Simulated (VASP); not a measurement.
**TaN (rocksalt type): relaxation of cell and atoms with LDA**

TaN (rocksalt type):

```
CELL_PARAMETERS angstrom
0.00000 2.15443 2.15443
2.15443 0.00000 2.15443
2.15443 2.15443 0.00000
ATOMIC_POSITIONS crystal
Ta 0.00000 0.00000 0.00000
N 0.50000 0.50000 0.50000
```

```yaml
Program: VASP 6.6.1
Task: relaxation of cell and atoms
Functional: LDA
Potentials_or_basis: VASP PAW LDA potentials, release 64 (Ta_pv, N)
Cutoff: 600 eV
k_mesh: 15 × 15 × 15
Occupations: fermi-dirac, width 0.05 eV
Spin: no spin polarisation
Dipole_correction: no
Further_INCAR_settings: ALGO = Normal; EDIFF = 1e-07; IBRION = 2; EDIFFG = -0.005; NSW = 60; ISIF = 3
```

| Item | Value |
| --- | --- |
| Relaxed volume | 10.33 Å³/atom |
| Relaxed cell | a = 3.080 Å, b = 3.080 Å, c = 3.080 Å, α = 60.00°, β = 60.00°, γ = 60.00° |
| Space group after relaxing (to 0.1 Å) | Fm-3m (No. 225) |
| Energy gained by relaxing | 13.1 meV/atom |
| Ionic steps | 4 |
| Pressure after relaxing | 0.0 GPa |
| Band gap on the k mesh | zero (bands 8 and 9 overlap by 4.11 eV) |

Step by step:
| step | energy change (eV) | largest force (eV/Å) | pressure (GPa) | volume (Å³) |
| --- | --- | --- | --- | --- |
| 1 | 0.0000 | 0.0000 | 13.09 | 20.00 |
| 2 | 0.1311 | 0.0000 | -25.98 | 22.46 |
| 3 | -0.0262 | 0.0000 | -0.39 | 20.68 |
| 4 | -0.0262 | 0.0000 | -0.04 | 20.66 |

Final structure:
```
Ta N
1.0
     0.00000    2.17794    2.17794
     2.17794    0.00000    2.17794
     2.17794    2.17794    0.00000
Ta N
1 1
Direct
  0.00000 0.00000 0.00000
  0.50000 0.50000 0.50000
```

Levels at points of the mesh, in eV from the Fermi level:
```
           k point  band 5  band 6  band 7  band 8  band 9  band 10  band 11  band 12
(0.00, 0.00, 0.00)   -3.84   -3.84   -3.84   -2.20   -2.20    -2.20     0.01     0.01
```

Run time: 61 s on 1 thread of Intel Xeon 8481C, with other jobs on the host, peak memory 0.17 GiB.

Caveat: the highest band is partly filled, so the run has too few bands; spin-orbit coupling is left out, which moves the levels of the heavy elements.
